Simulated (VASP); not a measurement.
A run of VASP 6.6.1 is set up as follows.

INCAR

```
SYSTEM = PbS
PREC = Accurate
ENCUT = 500
EDIFF = 1E-6
ISMEAR = 0
SIGMA = 0.02
LREAL = .False.
LASPH = .True.
NELM = 120
ALGO = Normal
ISIF = 2
LWAVE = .False.
LCHARG = .True.
GGA = PE
LELF = .True.
LVHAR = .True.
NBANDS = 17
GGA_COMPAT = .False.
```

File KPOINTS:

```
Automatic mesh
0
Gamma
  10 10 10
  0 0 0
```

Contents of POSCAR:

```
PbS
1.0
    0.0000000000      3.0058711666      3.0058711666
    3.0058711666      0.0000000000      3.0058711666
    3.0058711666      3.0058711666      0.0000000000
Pb S
1 1
Direct
    0.0000000000      0.0000000000      0.0000000000
    0.5000000000      0.5000000000      0.5000000000
```

Potentials or basis: VASP PAW PBE potentials, release 64 (Pb_d, S).

Command:

```sh
$ cat potpaw_PBE.64/Pb_d/POTCAR potpaw_PBE.64/S/POTCAR > POTCAR
$ mpirun -np 1 vasp_std > vasp.out
```

**Question.** Estimate the pressure.

**Answer.** -0.1 GPa.

**Question.** What does it give for the band gap on the k mesh?

**Answer.** 0.50 eV.

Caveat: spin-orbit coupling is left out, which moves the levels of the heavy elements. A k mesh can miss the band edges.

Timing: the PBE single point behind this (2 atoms in its input) took 17 s on one MPI rank of Intel Xeon 8481C. The host was shared with other jobs, which can slow a run.
